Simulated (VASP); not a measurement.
# SnTe (F-43m) in VASP: further runs

Aim: see how the results for SnTe move with the level of theory and the settings. Levels: r2SCAN+rVV10, PBEsol. Tasks: single point, relaxation of cell and atoms.

Everything below comes from runs of VASP 6.6.1. Logs are shortened: lines on timing, memory, paths and dates and some standing lists are left out, and cuts for length are marked.

## Step 1: The cell of the first run

The structure is cubic, space group F-43m (No. 216). The conventional cell has a = 7.124 Å, b = 7.124 Å, c = 7.124 Å, α = 90.00°, β = 90.00°, γ = 90.00°. Sn (site symmetry -43m) has 4 Te at 3.08 Å within 4.1 Å. Within 4.1 Å of Te (site symmetry -43m) lie 4 Sn at 3.08 Å.

## Step 2: Single point, r2SCAN+rVV10

POSCAR reads:

```
SnTe
1.0
    0.0000000000      3.5620997541      3.5620997541
    3.5620997541      0.0000000000      3.5620997541
    3.5620997541      3.5620997541      0.0000000000
Sn Te
1 1
Direct
    0.0000000000      0.0000000000      0.0000000000
    0.2500000000      0.2500000000      0.2500000000
```

INCAR.step1 reads:

```
SYSTEM = SnTe
PREC = Accurate
ENCUT = 550
ISMEAR = -1
SIGMA = 0.03
LREAL = .False.
LASPH = .True.
NELM = 120
NBANDS = 17
GGA = PE
ALGO = Normal
EDIFF = 1E-5
LWAVE = .True.
LCHARG = .False.
GGA_COMPAT = .False.
```

INCAR.step2 reads:

```
SYSTEM = SnTe
PREC = Accurate
ENCUT = 550
EDIFF = 1E-6
ISMEAR = -1
SIGMA = 0.03
LREAL = .False.
LASPH = .True.
NELM = 120
ALGO = Normal
ISIF = 2
LWAVE = .False.
LCHARG = .False.
METAGGA = R2SCAN
LMIXTAU = .True.
LUSE_VDW = .True.
IVDW_NL = 2
BPARAM = 11.95
CPARAM = 0.0093
NBANDS = 17
ISTART = 1
GGA_COMPAT = .False.
```

KPOINTS reads:

```
regular mesh
0
Gamma
  6 6 6
  0 0 0
```

Potentials or basis: VASP PAW PBE potentials, release 64 (Sn_d, Te).

Started as:

```console
$ cat potpaw_PBE.64/Sn_d/POTCAR potpaw_PBE.64/Te/POTCAR > POTCAR
$ cp INCAR.step1 INCAR
$ mpirun -np 1 vasp_std > vasp.out
$ cp INCAR.step2 INCAR
$ mpirun -np 1 vasp_std > vasp.out
```

OUTCAR:

```text
SYSTEM = SnTe
   PREC = Accurate
   ENCUT = 550
   EDIFF = 1E-6
   ISMEAR = -1
   LREAL = .False.
   LASPH = .True.
   NELM = 120
   ISIF = 2
   METAGGA = R2SCAN
   IVDW_NL = 2
   BPARAM = 11.95
   ISTART = 1

 ion  position               nearest neighbor table
   1  0.000  0.000  0.000-   2 3.08   2 3.08   2 3.08   2 3.08
   2  0.250  0.250  0.250-   1 3.08   1 3.08   1 3.08   1 3.08

  LATTYP: Found a face centered cubic cell.
 ALAT       =     7.1241995082

  Lattice vectors:

 A1 = (   0.0000000000,   3.5620997541,   3.5620997541)
 A2 = (   3.5620997541,   0.0000000000,   3.5620997541)
 A3 = (   3.5620997541,   3.5620997541,   0.0000000000)

Analysis of symmetry for initial positions (statically):
=====================================================================
 Subroutine PRICEL returns:
 Original cell was already a primitive cell.

 Routine SETGRP: Setting up the symmetry group for a
 face centered cubic supercell.

 Subroutine GETGRP returns: Found 24 space group operations
 (whereof 24 operations were pure point group operations)
 out of a pool of 48 trial point group operations.

The static configuration has the point symmetry T_d .

Analysis of symmetry for dynamics (positions and initial velocities):
=====================================================================
 Subroutine PRICEL returns:
 Original cell was already a primitive cell.

 Routine SETGRP: Setting up the symmetry group for a
 face centered cubic supercell.

 Subroutine GETGRP returns: Found 24 space group operations
 (whereof 24 operations were pure point group operations)
 out of a pool of 48 trial point group operations.

The dynamic configuration has the point symmetry T_d .

 Subroutine INISYM returns: Found 24 space group operations
 (whereof 24 operations are pure point group operations),
 and found     1 'primitive' translations

----------------------------------------------------------------------------------------

                                     Primitive cell

  volume of cell :      90.3958

  direct lattice vectors                    reciprocal lattice vectors
     0.000000000  3.562099754  3.562099754    -0.140366647  0.140366647  0.140366647
     3.562099754  0.000000000  3.562099754     0.140366647 -0.140366647  0.140366647
     3.562099754  3.562099754  0.000000000     0.140366647  0.140366647 -0.140366647

  length of vectors
     5.037569783  5.037569783  5.037569783     0.243122165  0.243122165  0.243122165

  position of ions in fractional coordinates (direct lattice)
     0.000000000  0.000000000  0.000000000
     0.250000000  0.250000000  0.250000000

  ion indices of the primitive-cell ions
   primitive index   ion index
                 1           1
                 2           2

----------------------------------------------------------------------------------------

 KPOINTS: regular mesh

Automatic generation of k-mesh.
 Grid dimensions read from file:
 generate k-points for:    6    6    6

 Generating k-lattice:

  Cartesian coordinates                     Fractional coordinates (reciprocal lattice)
    -0.023394441  0.023394441  0.023394441     0.166666667  0.000000000  0.000000000
     0.023394441 -0.023394441  0.023394441     0.000000000  0.166666667  0.000000000
     0.023394441  0.023394441 -0.023394441     0.000000000  0.000000000  0.166666667

  Length of vectors
     0.040520361  0.040520361  0.040520361

  Shift w.r.t. Gamma in fractional coordinates (k-lattice)
     0.000000000  0.000000000  0.000000000

 Subroutine IBZKPT returns following result:
 ===========================================

 Found     16 irreducible k-points:

 Following reciprocal coordinates:
            Coordinates               Weight
  0.000000  0.000000  0.000000      1.000000
  0.166667  0.000000  0.000000      8.000000
  0.333333  0.000000  0.000000      8.000000
  0.500000  0.000000  0.000000      4.000000
  0.166667  0.166667  0.000000      6.000000
  0.333333  0.166667  0.000000     24.000000
[... 8 lines left out ...]
 -0.333333  0.333333  0.166667     24.000000
 -0.333333  0.500000  0.166667     12.000000
   k-points           NKPTS =     16   k-points in BZ     NKDIM =     16   number of bands    NBANDS=     17
   number of dos      NEDOS =    301   number of ions     NIONS =      2
   total plane-waves  NPLWV =  64000
   dimension x,y,z NGX =    40 NGY =   40 NGZ =   40
   dimension x,y,z NGXF=    80 NGYF=   80 NGZF=   80
   ions per type =               1   1
   NGX,Y,Z   is equivalent  to a cutoff of  13.20, 13.20, 13.20 a.u.
   NGXF,Y,Z  is equivalent  to a cutoff of  26.40, 26.40, 26.40 a.u.
 SYSTEM =  SnTe
   PREC   = accura    normal or accurate (medium, high low for compatibility)
   ISTART =      1    job   : 0-new  1-cont  2-samecut
   ICHARG =      0    charge: 1-file 2-atom 10-const
   ISPIN  =      1    spin polarized calculation?
   LNONCOLLINEAR =      F non collinear calculations
   LSORBIT =      F    spin-orbit coupling
   LASPH  =      T    aspherical Exc in radial PAW
   ENCUT  =  550.0 eV  40.42 Ry    6.36 a.u.   9.63  9.63  9.63*2*pi/ulx,y,z
   NELM   =    120;   NELMIN=  2; NELMDL=  0     # of ELM steps
   EDIFF  = 0.1E-05   stopping-criterion for ELM
   LREAL  =      F    real-space projection
   EDIFFG = 0.1E-04   stopping-criterion for IOM
   NSW    =      0    number of steps for IOM
   IBRION =     -1    ionic relax: 0-MD 1-quasi-New 2-CG
   NFREE  =      0    steps in history (QN), initial steepest desc. (CG)
   ISIF   =      2    stress and relaxation
   ISYM   =      2    0-nonsym 1-usesym 2-fastsym
   POTIM  = 0.5000    time-step for ionic-motion
   TEBEG  =    0.0;   TEEND  =   0.0 temperature during run
   PSTRESS=    0.0 pullay stress
   NELECT =      20.0000    total number of electrons
   NUPDOWN=      -1.0000    fix difference up-down
   EMIN   =  10.00;   EMAX   =-10.00  energy-range for DOS
   EFERMI =   0.00;   METHOD = LEGACY
   ISMEAR =    -1;   SIGMA  =   0.03  broadening in eV -4-tet -1-fermi 0-gaus
   EFERMI_NEDOS =   21; number of points for ismear=-14 and -15
   IALGO  =     38    algorithm
   IMIX   =      4    mixing-type and parameters
     AMIX     =   0.40;   BMIX     =  1.00
     AMIX_MAG =   1.60;   BMIX_MAG =  1.00
  volume/ion in A,a.u.               =      45.20       305.01
  Fermi-wavevector in a.u.,A,eV,Ry     =   0.990152  1.871117 13.339179  0.980402
  Thomas-Fermi vector in A             =   2.121802
   LORBIT       =      0    0 simple, 1 ext, 2 COOP (PROOUT), +10 PAW based schemes
   METAGGA = R2SCAN    functional components
   LHFCALC =     F    Hartree Fock is set to
   AEXX    =    0.0000 exact exchange contribution
   IVDW_NL    =     2    kernel type
   BPARAM     =11.9500
   IVDW    =     0    specifies the selected vdW correction
   LEPSILON=     F    determine dielectric tensor
   LRPA    =     F    only Hartree local field effects (RPA)
 non-spin polarized calculation
  energy-cutoff  :      550.00
  volume of cell :       90.40
 maximum number of plane-waves:      2685
 NGX is ok and might be reduce to    40

 number of electron      20.0000005 magnetization

 Free energy of the ion-electron system (eV)
  ---------------------------------------------------
  ext. energy  EPLUGINS =         0.00000000
  ---------------------------------------------------
  free energy    TOTEN  =       -49.40177262 eV

  energy without entropy =      -49.40123581  energy(sigma->0) =      -49.40150421

 E-fermi :   3.4067     XC(G=0):  -8.2126

 val. band max:        3.2877151733   @ k =  -0.3333   0.5000   0.1667
 cond. band min:       3.4827913184   @ k =   0.5000   0.5000   0.0000
 fundamental gap:      0.1950761451
 Fermi energy:         3.4067170377

 k-point     1 :       0.0000    0.0000    0.0000
  band No.  band energies     occupation
      1     -19.0935      2.00000
      2     -19.0935      2.00000
      3     -19.0935      2.00000
      4     -19.0770      2.00000
      5     -19.0770      2.00000
      6      -8.8558      2.00000
[... 9 lines left out ...]
     16      10.1914      0.00000
     17      11.2861      0.00000

 k-point     2 :       0.1667    0.0000    0.0000
  band No.  band energies     occupation
      1     -19.0940      2.00000
      2     -19.0930      2.00000
      3     -19.0930      2.00000
      4     -19.0770      2.00000
      5     -19.0770      2.00000
      6      -8.7215      2.00000
[... 9 lines left out ...]
     16       9.5974      0.00000
     17      10.6803      0.00000

 k-point     3 :       0.3333    0.0000    0.0000
  band No.  band energies     occupation
      1     -19.0949      2.00000
      2     -19.0920      2.00000
      3     -19.0920      2.00000
      4     -19.0769      2.00000
      5     -19.0769      2.00000
      6      -8.4060      2.00000
[... 9 lines left out ...]
     16       9.7556      0.00000
     17      11.0162      0.00000

 k-point     4 :       0.5000    0.0000    0.0000
  band No.  band energies     occupation
      1     -19.0954      2.00000
      2     -19.0916      2.00000
      3     -19.0916      2.00000
      4     -19.0768      2.00000
      5     -19.0768      2.00000
      6      -8.2136      2.00000
[... 9 lines left out ...]
     16      10.6870      0.00000
     17      10.6870      0.00000
[... 183 lines left out ...]
      1     -19.0964      2.00000
      2     -19.0911      2.00000
      3     -19.0905      2.00000
      4     -19.0774      2.00000
      5     -19.0765      2.00000
      6      -8.1628      2.00000
[... 9 lines left out ...]
     16      11.1326      0.00000
     17      12.1893      0.00000

 k-point    15 :      -0.3333    0.3333    0.1667
  band No.  band energies     occupation
      1     -19.0966      2.00000
      2     -19.0911      2.00000
      3     -19.0901      2.00000
      4     -19.0773      2.00000
      5     -19.0766      2.00000
      6      -8.0171      2.00000
[... 9 lines left out ...]
     16      10.9437      0.00000
     17      11.9598      0.00000

 k-point    16 :      -0.3333    0.5000    0.1667
  band No.  band energies     occupation
      1     -19.0974      2.00000
      2     -19.0906      2.00000
      3     -19.0895      2.00000
      4     -19.0777      2.00000
      5     -19.0763      2.00000
      6      -7.9437      2.00000
[... 9 lines left out ...]
     16      11.7066      0.00000
     17      11.7977      0.00000

------------------------ aborting loop because EDIFF is reached ----------------------------------------

  FORCE on cell =-STRESS in cart. coord.  units (eV):
  Direction    XX          YY          ZZ          XY          YZ          ZX
  --------------------------------------------------------------------------------------
  -------------------------------------------------------------------------------------
  Total        0.0125161      0.0125161      0.0125161     -0.0000000      0.0000000      0.0000000
  in kB        0.2218352      0.2218352      0.2218352     -0.0000000      0.0000000      0.0000000
  external PRESSURE =       0.2218352 kB  Pullay stress =       0.0000000 kB

 VOLUME and BASIS-vectors are now :
 -----------------------------------------------------------------------------
  energy-cutoff  :      550.00
  volume of cell :       90.40
      direct lattice vectors                 reciprocal lattice vectors
     0.000000000  3.562099754  3.562099754    -0.140366647  0.140366647  0.140366647
     3.562099754  0.000000000  3.562099754     0.140366647 -0.140366647  0.140366647
     3.562099754  3.562099754  0.000000000     0.140366647  0.140366647 -0.140366647

 POSITION                                       TOTAL-FORCE (eV/Angst)
 -----------------------------------------------------------------------------------
      0.00000      0.00000      0.00000        -0.000000     -0.000000     -0.000000
      1.78105      1.78105      1.78105         0.000000      0.000000      0.000000
 -----------------------------------------------------------------------------------
    total drift:                               -0.000000     -0.000000     -0.000000

  FREE ENERGIE OF THE ION-ELECTRON SYSTEM (eV)
  ---------------------------------------------------
  free  energy   TOTEN  =       -49.4017726231 eV

  energy  without entropy=      -49.4012358054  energy(sigma->0) =      -49.40150421
```

Run time: 3.4 min. Hardware: 1 thread of Intel Xeon (Emerald Rapids), shared host; peak memory 0.51 GiB.

What came out:

```
Free energy            : -49.4018 eV
Pressure               : 0.0 GPa
Band gap on the k mesh : 0.20 eV (least direct gap 0.80 eV)
```

Caveat: the structure was generated, so it needn't be the stable form of SnTe; semilocal functionals underestimate gaps, and a narrow one can read as zero; the PAW data sets were made with another functional, which shifts forces and pressure a little; spin-orbit coupling is left out, which moves the levels of the heavy elements. A k mesh can miss the band edges.

(Continued in part 2 of 2.)
